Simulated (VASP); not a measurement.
Here is a VASP 6.6.1 calculation.

File INCAR:

```
PREC = Accurate ; ENCUT = 500
EDIFF = 1E-7 ; ISMEAR = 0
SIGMA = 0.15 ; LREAL = F
LASPH = T ; NELM = 120
ALGO = Normal ; ISIF = 3
LWAVE = F ; LCHARG = F
GGA = PE ; IBRION = 2
NSW = 36 ; EDIFFG = -0.08
GGA_COMPAT = F ; NELMIN = 4
```

KPOINTS

```
regular mesh
0
Gamma
  2 2 4
```

Contents of POSCAR:

```
KH2Cl3
1.0
    3.3821785600     -5.1575631300      0.0000000000
    3.3821785600      5.1575631300      0.0000000000
    0.0000000000      0.0000000000      3.3666097800
K H Cl
1 2 3
Direct
    0.5000000000      0.5000000000      0.0000000000
    0.2156325000      0.7843675000      0.0000000000
    0.7843675000      0.2156325000      0.0000000000
    0.0000000000      0.0000000000      0.0000000000
    0.5000000000      0.0000000000      0.5000000000
    0.0000000000      0.5000000000      0.5000000000
```

Potentials or basis: VASP PAW PBE potentials, release 64 (K_sv, H, Cl).

Run with:

```sh
$ cat potpaw_PBE.64/K_sv/POTCAR potpaw_PBE.64/H/POTCAR potpaw_PBE.64/Cl/POTCAR > POTCAR
$ mpirun -np 1 vasp_std > vasp.out
```

Question: Estimate the space group after relaxing (to 0.1 Å).

Answer: Cmmm (No. 65).

Question: Estimate the band gap on the k mesh.

Answer: 0.01 eV.

Question: Estimate the relaxed cell.

Answer: a = 5.819 Å, b = 5.819 Å, c = 3.621 Å, α = 90.00°, β = 90.00°, γ = 110.13°.

Question: Predict the relaxed volume.

Answer: 19.19 Å³/atom.

Final structure:
```xyz
6
Lattice="3.3322 -4.7707 0.0000 3.3322 4.7707 0.0000 0.0000 0.0000 3.6207" Properties=species:S:1:pos:R:3 pbc="T T T"
K     3.3322    0.0000    0.0000
H     3.3322    3.3102    0.0000
H     3.3322   -3.3102    0.0000
Cl    3.3322    4.7707    0.0000
Cl    1.6661   -2.3854    1.8104
Cl    4.9983   -2.3854    1.8104
```

Caveat: the k points lie up to 0.58 Å⁻¹ apart in the final cell; the smearing spreads over this small gap; semilocal functionals underestimate gaps, and a narrow one can read as zero. A k mesh can miss the band edges.

The PBE cell relaxation behind this (6 atoms in its input) needed 4.3 min of wall time on one MPI rank of Intel Xeon (Emerald Rapids). The host was shared, so the time is rough.
